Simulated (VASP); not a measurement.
Runs of VASP 6.6.1 on BN. The structure is that of space group F-43m (No. 216), or close to it. The cells are those of the table. 

```tsv
task	potentials or basis	cell	k mesh	cutoff (eV)	gap on the mesh (eV)	pressure (GPa)
dielectric tensor	VASP PAW PBE potentials, release 64 (B, N)	a = 2.591, b = 2.591, c = 2.552 Å, angles 60.5, 60.5, 59.0°, 2 atoms	10 × 10 × 10	520	(b)	-
dielectric tensor	VASP PAW PBE potentials, release 64 (B, N)	a = 2.565, b = 2.565, c = 2.552 Å, angles 60.2, 60.2, 59.7°, 2 atoms	10 × 10 × 10	520	4.88	-
single point	VASP PAW PBE potentials, release 64 (B_h, N_h)	a = 2.565, b = 2.565, c = 2.552 Å, angles 60.2, 60.2, 59.7°, 2 atoms	12 × 12 × 12	1460	4.89	-4.3
single point	VASP PAW PBE potentials, release 64 (B, N)	a = 2.604, b = 2.604, c = 2.552 Å, angles 60.7, 60.7, 58.7°, 2 atoms	12 × 12 × 12	520	4.58	-13.3
dielectric tensor	VASP PAW PBE potentials, release 64 (B, N)	a = 2.527, b = 2.527, c = 2.552 Å, angles 59.7, 59.7, 60.7°, 2 atoms	10 × 10 × 10	520	4.63	-
dielectric tensor	VASP PAW PBE potentials, release 64 (B, N)	a = 2.540, b = 2.540, c = 2.552 Å, angles 59.8, 59.8, 60.3°, 2 atoms	10 × 10 × 10	520	(a)	-
```

Alike in all rows: level r2SCAN; no spin polarisation; smearing gaussian 0.01 eV.

Q: Fill in the values left out.

A: (a) 4.81; (b) 4.68.

Caveats: the PAW data sets were made with another functional, which shifts forces and pressure a little; the stress differs along the axes, from -9 to -2 GPa (at least some runs); the stress differs along the axes, from -30 to -5 GPa (at least some runs).

A k mesh can miss the band edges.

Run times: 6 timed runs behind this (inputs of 2 atoms) took 54 s to 19 min of wall time each (median 16 min), on one MPI rank of various AMD EPYC and Intel Xeon processors. Launch command: `mpirun -np 1 vasp_std > vasp.out`. The hosts were shared with other jobs.
